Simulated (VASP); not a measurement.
# Se (R-3m) in VASP: a series of runs

Se is run at these levels: PBEsol+D3(BJ); tasks: single point.

Everything below comes from runs of VASP 6.6.1. Logs are shortened: lines on timing, memory, paths and dates and some standing lists are left out, and cuts for length are marked.

**1. The cell of the first run**

Symmetry: R-3m, No. 166, trigonal system. The conventional cell has a = 4.059 Å, b = 4.059 Å, c = 3.281 Å, α = 90.00°, β = 90.00°, γ = 120.00°. Se (site symmetry -3m) has 14 Se at 2.59 to 3.28 Å within 3.4 Å.

**2. Single point, PBEsol+D3(BJ)**

INCAR reads:

```
  PREC = Accurate
  ENCUT = 500
  EDIFF = 1E-6
  ISMEAR = 0
  SIGMA = 0.1
  LREAL = False
  LASPH = True
  NELM = 120
  ALGO = Normal
  ISIF = 2
  LWAVE = False
  LCHARG = False
  GGA = PS
  IVDW = 12
  NBANDS = 9
  GGA_COMPAT = False
```

KPOINTS reads:

```
regular mesh
0
Gamma
  21 21 21
```

POSCAR reads:

```
Se
1.0
    2.0293384019      1.1716390726      1.0936466853
   -2.0293384019      1.1716390726      1.0936466853
    0.0000000000     -2.3432781452      1.0936466853
Se
1
Direct
    0.0000000000      0.0000000000      0.0000000000
```

Potentials or basis: VASP PAW PBE potentials, release 64 (Se).

The run is started by

```console
cat potpaw_PBE.64/Se/POTCAR > POTCAR
mpirun -np 1 vasp_std > vasp.out
```

OUTCAR:

```text
PREC = Accurate
   ENCUT = 500
   EDIFF = 1E-6
   ISMEAR = 0
   LREAL = False
   LASPH = True
   NELM = 120
   ISIF = 2
   GGA = PS
   IVDW = 12
 IVDW          = 12

 ion  position               nearest neighbor table
   1  0.000  0.000  0.000-

  LATTYP: Found a trigonal (rhomboedric) cell.
 ALAT       =     2.5859264371
 COS(alpha) =    -0.2317047346

  Lattice vectors:

 A1 = (   2.0293384019,   1.1716390726,   1.0936466853)
 A2 = (  -2.0293384019,   1.1716390726,   1.0936466853)
 A3 = (   0.0000000000,  -2.3432781452,   1.0936466853)

Analysis of symmetry for initial positions (statically):
=====================================================================
 Subroutine PRICEL returns:
 Original cell was already a primitive cell.

 Routine SETGRP: Setting up the symmetry group for a
 trigonal (rhombohedral) supercell.

 Subroutine GETGRP returns: Found 12 space group operations
 (whereof 12 operations were pure point group operations)
 out of a pool of 12 trial point group operations.

The static configuration has the point symmetry D_3d.

Analysis of symmetry for dynamics (positions and initial velocities):
=====================================================================
 Subroutine PRICEL returns:
 Original cell was already a primitive cell.

 Routine SETGRP: Setting up the symmetry group for a
 trigonal (rhombohedral) supercell.

 Subroutine GETGRP returns: Found 12 space group operations
 (whereof 12 operations were pure point group operations)
 out of a pool of 12 trial point group operations.

The dynamic configuration has the point symmetry D_3d.

 Subroutine INISYM returns: Found 12 space group operations
 (whereof 12 operations are pure point group operations),
 and found     1 'primitive' translations

----------------------------------------------------------------------------------------

                                     Primitive cell

  volume of cell :      15.6019

  direct lattice vectors                    reciprocal lattice vectors
     2.029338402  1.171639073  1.093646685     0.246385718  0.142250861  0.304790695
    -2.029338402  1.171639073  1.093646685    -0.246385718  0.142250861  0.304790695
     0.000000000 -2.343278145  1.093646685     0.000000000 -0.284501722  0.304790695

  length of vectors
     2.585926437  2.585926437  2.585926437     0.416939561  0.416939561  0.416939561

  position of ions in fractional coordinates (direct lattice)
     0.000000000  0.000000000  0.000000000

[... 79 lines left out ...]
   IBRION =     -1    ionic relax: 0-MD 1-quasi-New 2-CG
   NFREE  =      0    steps in history (QN), initial steepest desc. (CG)
   ISIF   =      2    stress and relaxation
   ISYM   =      2    0-nonsym 1-usesym 2-fastsym
   POTIM  = 0.5000    time-step for ionic-motion
   TEBEG  =    0.0;   TEEND  =   0.0 temperature during run
   PSTRESS=    0.0 pullay stress
   NELECT =       6.0000    total number of electrons
   NUPDOWN=      -1.0000    fix difference up-down
   EMIN   =  10.00;   EMAX   =-10.00  energy-range for DOS
   EFERMI =   0.00;   METHOD = LEGACY
   ISMEAR =     0;   SIGMA  =   0.10  broadening in eV -4-tet -1-fermi 0-gaus
   EFERMI_NEDOS =   21; number of points for ismear=-14 and -15
   IALGO  =     38    algorithm
   IMIX   =      4    mixing-type and parameters
     AMIX     =   0.40;   BMIX     =  1.00
     AMIX_MAG =   1.60;   BMIX_MAG =  1.00
  volume/ion in A,a.u.               =      15.60       105.29
  Fermi-wavevector in a.u.,A,eV,Ry     =   1.190510  2.249738 19.283728  1.417314
  Thomas-Fermi vector in A             =   2.326593
   LORBIT       =      0    0 simple, 1 ext, 2 COOP (PROOUT), +10 PAW based schemes
   GGA     = PS    functional components
   LHFCALC =     F    Hartree Fock is set to
   AEXX    =    0.0000 exact exchange contribution
   IVDW    =    12    specifies the selected vdW correction
   LEPSILON=     F    determine dielectric tensor
   LRPA    =     F    only Hartree local field effects (RPA)
 non-spin polarized calculation
 Gauss-broadening in eV      SIGMA  =   0.10
  energy-cutoff  :      500.00
  volume of cell :       15.60
 maximum number of plane-waves:       411
   NGX =  9   NGY =  9   NGZ =  9

 number of electron       5.9999999 magnetization

 Free energy of the ion-electron system (eV)
  ---------------------------------------------------
  ext. energy  EPLUGINS =         0.00000000
  ---------------------------------------------------
  free energy    TOTEN  =        -3.23341161 eV

  energy without entropy =       -3.23111999  energy(sigma->0) =       -3.23226580

 E-fermi :   9.1940     XC(G=0): -11.8914

 val. band max:        9.1673722179   @ k =   0.2857   0.2857   0.0952
 cond. band min:       9.2021958739   @ k =  -0.3333   0.1905   0.1429
 fundamental gap:      0.0348236561
 Fermi energy:         9.1939599753

 k-point     1 :       0.0000    0.0000    0.0000
  band No.  band energies     occupation
      1     -10.0975      2.00000
      2      11.4455      0.00000
      3      13.5908      0.00000
      4      13.5908      0.00000
      5      18.8665      0.00000
      6      18.8665      0.00000
      7      20.9428      0.00000
      8      28.5303      0.00000
      9      28.5309      0.00000
[... 265 lines left out ...]
 k-point    24 :      -0.3810    0.0476    0.0000
  band No.  band energies     occupation
      1      -7.1153      2.00000
      2       1.4707      2.00000
      3      11.7055      0.00000
      4      13.3468      0.00000
      5      18.3257      0.00000
      6      19.2460      0.00000
      7      25.1120      0.00000
      8      26.8726      0.00000
      9      30.5327      0.00000

 [... further k-points ...]

------------------------ aborting loop because EDIFF is reached ----------------------------------------

 Edisp (eV)   -0.48637

 E8    (eV) :    -0.3074

  FORCE on cell =-STRESS in cart. coord.  units (eV):
  Direction    XX          YY          ZZ          XY          YZ          ZX
  --------------------------------------------------------------------------------------
  -------------------------------------------------------------------------------------
  Total       2.98067     2.98067     2.95282     0.00000     0.00000     0.00000
  in kB     306.08919   306.08919   303.22903     0.00000     0.00000     0.00000
  external pressure =      305.14 kB  Pullay stress =        0.00 kB

 VOLUME and BASIS-vectors are now :
 -----------------------------------------------------------------------------
  energy-cutoff  :      500.00
  volume of cell :       15.60
      direct lattice vectors                 reciprocal lattice vectors
     2.029338402  1.171639073  1.093646685     0.246385718  0.142250861  0.304790695
    -2.029338402  1.171639073  1.093646685    -0.246385718  0.142250861  0.304790695
     0.000000000 -2.343278145  1.093646685     0.000000000 -0.284501722  0.304790695

 POSITION                                       TOTAL-FORCE (eV/Angst)
 -----------------------------------------------------------------------------------
      0.00000      0.00000      0.00000        -0.000000     -0.000000     -0.000000
 -----------------------------------------------------------------------------------
    total drift:                                0.000000     -0.000000      0.000000

  FREE ENERGIE OF THE ION-ELECTRON SYSTEM (eV)
  ---------------------------------------------------
  free  energy   TOTEN  =        -3.7197855515 eV

  energy  without entropy=       -3.7174939400  energy(sigma->0) =       -3.71863975
```

stdout:

```text
POSCAR found type information on POSCAR Se
 POSCAR found :  1 types and       1 ions
 scaLAPACK will be used
 -----------------------------------------------------------------------------
|                                                                             |
|                                                                             |
|     You enforced a specific xc type in the INCAR file but a different       |
|     I HOPE YOU KNOW WHAT YOU ARE DOING!                                     |
|                                                                             |
 -----------------------------------------------------------------------------

 LDA part: xc-table for (Slater+PW92), standard interpolation
 POSCAR, INCAR and KPOINTS ok, starting setup
 FFT: planning ... GRIDC
 FFT: planning ... GRID_SOFT
 FFT: planning ... GRID
 WAVECAR not read
 entering main loop
```

Run time: 61 s. Hardware: 1 thread of Intel Xeon 8481C, shared host; peak memory 0.23 GiB.

Results:

```yaml
Free_energy: -3.7198 eV
Pressure: 30.5 GPa
Band_gap_on_the_k_mesh: zero (bands 3 and 4 overlap by 9.13 eV)
Dispersion_energy_per_atom: -0.486 eV
```

Stress tensor (GPa, compression positive):
```
30.61  0.00  0.00
 0.00 30.61  0.00
 0.00  0.00 30.32
```

Caveat: the cell stands under pressure; the PAW data sets were made with another functional, which shifts forces and pressure a little.

**3. Single point, PBEsol+D3(BJ)**

This run uses another cell than the first one, of 11.61 Å³/atom.

INCAR reads:

```
SYSTEM = Se
PREC = Accurate
ENCUT = 500
EDIFF = 1E-6
ISMEAR = 0
SIGMA = 0.1
LREAL = .False.
LASPH = .True.
NELM = 120
ALGO = Normal
ISIF = 2
LWAVE = .False.
LCHARG = .False.
GGA = PS
IVDW = 12
NBANDS = 9
GGA_COMPAT = .False.
```

KPOINTS reads:

```
Automatic mesh
0
Gamma
  9 9 9
  0 0 0
```

POSCAR reads:

```
Se
1.0
    1.9218794356      1.1095976095      0.9076672732
   -1.9218794356      1.1095976095      0.9076672732
    0.0000000000     -2.2191952190      0.9076672732
Se
1
Direct
    0.0000000000      0.0000000000      0.0000000000
```

Potentials or basis: VASP PAW PBE potentials, release 64 (Se).

The run is started by

```console
cat potpaw_PBE.64/Se/POTCAR > POTCAR
mpirun -np 1 vasp_std > vasp.out
```

It took 9.8 s on 1 thread of Intel Xeon (Emerald Rapids), shared host; peak memory 0.13 GiB.

Results (log left out):

```yaml
Free_energy: -1.9689 eV
Pressure: 127.4 GPa
Band_gap_on_the_k_mesh: zero (bands 3 and 4 overlap by 13.92 eV)
Dispersion_energy_per_atom: -0.658 eV
```

Stress tensor (GPa, compression positive):
```
127.59   0.00   0.00
  0.00 127.59   0.00
  0.00   0.00 126.94
```

Levels at points of the mesh, in eV from the Fermi level:
| k point | band 1 | band 2 | band 3 | band 4 | band 5 | band 6 | band 7 |
| --- | --- | --- | --- | --- | --- | --- | --- |
| (0.00, 0.00, 0.00) | -23.21 | 4.98 | 7.45 | 7.45 | 11.90 | 11.90 | 14.80 |

Caveat: the cell stands under pressure; the PAW data sets were made with another functional, which shifts forces and pressure a little.

**4. Single point, PBEsol+D3(BJ)**

This run uses another cell than the first one, of 11.32 Å³/atom.

INCAR reads:

```
PREC = Accurate
ENCUT = 500
EDIFF = 1E-6
ISMEAR = 0
SIGMA = 0.1
LREAL = F
LASPH = T
NELM = 120
ALGO = Normal
ISIF = 2
LWAVE = F
LCHARG = F
GGA = PS
IVDW = 12
NBANDS = 9
GGA_COMPAT = F
```

KPOINTS reads:

```
Automatic mesh
0
Gamma
  9 9 9
```

POSCAR reads:

```
Se
1.0
    1.9250000000      1.1113992682      0.8816666667
   -1.9250000000      1.1113992682      0.8816666667
    0.0000000000     -2.2227985364      0.8816666667
Se
1
Direct
    0.0000000000      0.0000000000      0.0000000000
```

The run is started by

```console
cat potpaw_PBE.64/Se/POTCAR > POTCAR
mpirun -np 1 vasp_std > vasp.out
```

Run time: 8.9 s. Hardware: 1 thread of Intel Xeon (Emerald Rapids), shared host; peak memory 0.13 GiB.

The run converged. Its results:

```yaml
Free_energy: -1.7157 eV
Pressure: 141.9 GPa
Band_gap_on_the_k_mesh: zero (bands 3 and 4 overlap by 14.58 eV)
Dispersion_energy_per_atom: -0.676 eV
```

Stress tensor (GPa, compression positive):
```
140.85   0.00   0.00
  0.00 140.85   0.00
  0.00   0.00 144.04
```

Levels at points of the mesh, in eV from the Fermi level:
| k point | band 1 | band 2 | band 3 | band 4 | band 5 | band 6 |
| --- | --- | --- | --- | --- | --- | --- |
| (0.00, 0.00, 0.00) | -23.54 | 5.65 | 7.90 | 7.90 | 12.55 | 12.55 |

Caveat: the cell stands under pressure; the PAW data sets were made with another functional, which shifts forces and pressure a little.

**5. The runs side by side**

| cell | k mesh | gap on the mesh (eV) | pressure (GPa) |
| --- | --- | --- | --- |
| a = 2.586 Å, angles 103.4°, 1 atom | 21 × 21 × 21 | none | 30.5 |
| a = 2.398 Å, angles 106.6°, 1 atom | 9 × 9 × 9 | none | 127.4 |
| a = 2.391 Å, angles 107.2°, 1 atom | 9 × 9 × 9 | none | 141.9 |

Alike in all rows: task single point; level PBEsol+D3(BJ); potentials or basis VASP PAW PBE potentials, release 64 (Se); no spin polarisation; cutoff (eV) 500; smearing gaussian 0.1 eV.

Caveats: the cell stands under pressure; the PAW data sets were made with another functional, which shifts forces and pressure a little.

Total energies depend on the potentials used, so only differences within one code and one set of settings carry meaning.

The gap in the log of VASP goes by the Fermi energy; the results here count the filled bands.